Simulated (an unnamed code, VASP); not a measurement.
**TePtS: VASP beside the unnamed code**

```
CELL_PARAMETERS angstrom
3.58472 0.00000 0.00000
-1.79236 3.10446 0.00000
0.00000 0.00000 30.10577
ATOMIC_POSITIONS crystal
Pt 0.00000 0.00000 0.30216
S 0.33333 0.66667 0.34483
Te 0.66667 0.33333 0.24985
```

Change from the starting cell: hydrostatic strain -5.0%.

Alike in both runs: task single point; functional r2SCAN; k mesh 12 × 12 × 1; no spin polarisation.

|  | VASP | unnamed code |
| --- | --- | --- |
| version | VASP 6.6.1 | unnamed code |
| potentials or method | VASP PAW PBE potentials, release 64 (Pt, S, Te) | plane waves, PAW |
| plane-wave cutoff (eV) | 520 | 500 |
| occupations | gaussian, width 0.01 eV | fixed |
| valence electrons in the cell | 22 | 40 |

VASP gave:

- gap on the k mesh at the Fermi level (eV): 0.57
- rms of the force components (eV/Å): 0.006

Estimate the unnamed code's values.

gap on the k mesh at the Fermi level (eV): 0.57; rms of the force components (eV/Å): 0.002.

VASP's potentials were made for PBE, not for r2SCAN. Atom by atom the forces differ by 0.007 eV/Å (rms over components). VASP's potentials hold 22 valence electrons a cell and the unnamed code's 40, so a difference there can come from the potentials and not from the codes.

Spin-orbit coupling is off throughout.

Time and hardware:

- unnamed code: 12 s of wall time on 4 threads of an Arm Neoverse V2, started by `dft run input.yaml --threads 4 --pin off --max-ram 5529MiB --backend cpu --events-out ev --progress --plain --runs-dir out`.

Each time is that of a single run on a shared host, so it is rough. A time includes anything else that the run computed. The unnamed code was a development build. These times show the scale of the cost.
